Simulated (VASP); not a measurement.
A run of VASP 6.6.1:

The input INCAR:

```
SYSTEM = MgSn2N2
ALGO     = Normal         ! electronic algorithm
EDIFF    = 1E-7           ! SCF threshold, eV
ENCUT    = 520            ! plane-wave cutoff, eV
GGA      = PE             ! functional
ISIF     = 2              ! what is computed and relaxed
ISMEAR   = 0              ! smearing method
LASPH    = .TRUE.         ! aspherical terms in the spheres
LCHARG   = .FALSE.        ! write CHGCAR
LREAL    = .FALSE.        ! projectors in reciprocal space
LWAVE    = .FALSE.        ! write WAVECAR
NBANDS   = 28             ! bands
NELM     = 80             ! most SCF steps
PREC     = Accurate       ! precision mode
SIGMA    = 0.1            ! smearing width, eV
```

The input KPOINTS:

```
k-points
0
G
  6 6 6
  0 0 0
```

File POSCAR:

```
MgSn2N2
1.0
    2.6377034100      1.5228787700      4.6790099500
   -2.6377034100      1.5228787700      4.6790099500
    0.0000000000     -3.0457575400      4.6790099500
Mg Sn N
1 2 2
Direct
    0.0000000000      0.0000000000      0.0000000000
    0.3224968900      0.3224968900      0.3224968900
    0.6775031100      0.6775031100      0.6775031100
    0.1593553100      0.1593553100      0.1593553100
    0.8406446900      0.8406446900      0.8406446900
```

Potentials or basis: VASP PAW PBE potentials, release 64 (Mg, Sn_d, N).

Command:

```console
$ cat potpaw_PBE.64/Mg/POTCAR potpaw_PBE.64/Sn_d/POTCAR potpaw_PBE.64/N/POTCAR > POTCAR
$ mpirun -np 1 vasp_std > vasp.out
```

Hardware: 1 thread of Intel(R) Xeon(R) 6975P-C (Granite Rapids) (shared host).

Q: How long does it take, and how much memory?

A: It took 80 s on 1 thread of Intel(R) Xeon(R) 6975P-C (Granite Rapids) (shared host), peak memory 0.31 GiB. Counts: scf iterations 18, k points 32.
